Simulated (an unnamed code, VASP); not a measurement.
**One calculation of Cd4S3, two programs**

```xyz
7
Lattice="5.6000 0.0000 0.0000 0.0000 5.6000 0.0000 0.0000 0.0000 5.6000" Properties=species:S:1:pos:R:3 pbc="T T T"
Cd    4.3120    4.3120    1.2880
Cd    4.3120    1.2880    4.3120
Cd    1.2880    4.3120    4.3120
Cd    1.2880    1.2880    1.2880
S     2.8000    0.0000    2.8000
S     0.0000    2.8000    2.8000
S     2.8000    2.8000    0.0000
```

Change from the starting cell: built by hand: S-deficient zincblende (ordered vacancy) (P-43m, No. 215).

Alike in both runs: task relaxation of cell and atoms; functional PBE; k mesh 3 × 3 × 3; occupations gaussian, width 0.2 eV; no spin polarisation.

|  | VASP | unnamed code |
| --- | --- | --- |
| version | VASP 6.6.1 | unnamed code |
| potentials or method | VASP PAW PBE potentials, release 64 (Cd_sv_GW, S) | scalar-relativistic, plane waves, PAW |
| plane-wave cutoff (eV) | 630 | 420 |
| valence electrons in the cell | 98 | 98 |

The unnamed code gave:

* gap on the k mesh at the Fermi level, each at its own relaxed structure (eV): 1.68
* relaxed volume (Å³/atom): 24.66
* relaxed length of the cell vector where the two differ most in proportion (Å): 5.568

Q: Estimate VASP's values.

A: gap on the k mesh at the Fermi level, each at its own relaxed structure (eV): 1.69; relaxed volume (Å³/atom): 24.59; relaxed length of the cell vector where the two differ most in proportion (Å): 5.562.

Run times:

|  | VASP | unnamed code |
| --- | --- | --- |
| wall time | not given | 12 s |
| run on | 1 core | 1 thread |
| processor | AMD EPYC 7R13 (Zen 3) | Arm Neoverse V2 |
| launch command | `mpirun -np 1 vasp_std > vasp.out` | `dft run input.yaml --threads 1 --pin off --max-ram 2560MiB --backend cpu --events-out ev --progress --plain --runs-dir out` |

Each run was timed once on a shared host, so it is rough. The unnamed code's time covers its whole relaxation, of 3 steps. The unnamed code was a development build.
